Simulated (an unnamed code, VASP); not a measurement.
# Two plane-wave programs on La

```
CELL_PARAMETERS angstrom
3.45137 0.00000 0.00000
-1.72568 2.98897 0.00000
0.00000 0.00000 5.59121
ATOMIC_POSITIONS crystal
La 0.33333 0.66667 0.25000
La 0.66667 0.33333 0.75000
```

Alike in both runs: task relaxation of cell and atoms; functional PBE; k mesh 12 × 12 × 7; occupations fermi-dirac, width 0.05 eV; no spin polarisation.

```csv
,VASP,unnamed code
version,VASP 6.6.1,unnamed code
potentials or method,"VASP PAW PBE potentials, release 64 (La)","PAW with the unnamed code's earlier generated frozen-core files (soft_1), scalar-relativistic"
plane-wave cutoff (eV),600,420
valence electrons in the cell,22,22
```

The unnamed code gave:

- relaxed volume (Å³/atom): 37.66
- relaxed cell length with the largest relative difference (Å): 6.076

Q: Estimate VASP's values.

A: Relaxed volume (Å³/atom): 37.76; relaxed cell length with the largest relative difference (Å): 6.085.

Spin-orbit coupling is off throughout. Noted on VASP's run: the volume moved by over 15 %.

Run times:

|  | VASP | unnamed code |
| --- | --- | --- |
| wall time | not given | 41 s |
| run on | 1 core | 1 thread |
| processor | AMD EPYC 7R13 (Zen 3) | Arm Neoverse V1 |
| launch command | `mpirun -np 1 vasp_std > vasp.out` | `dft run input.yaml --threads 1 --pin off --max-ram 2048MiB --backend cpu --events-out ev --progress --plain --runs-dir out` |

Each time is that of a single run on a host shared with other jobs, which can slow it. The unnamed code's time covers its whole relaxation, of 9 steps. The unnamed code was a development build. These times show the scale of the cost.
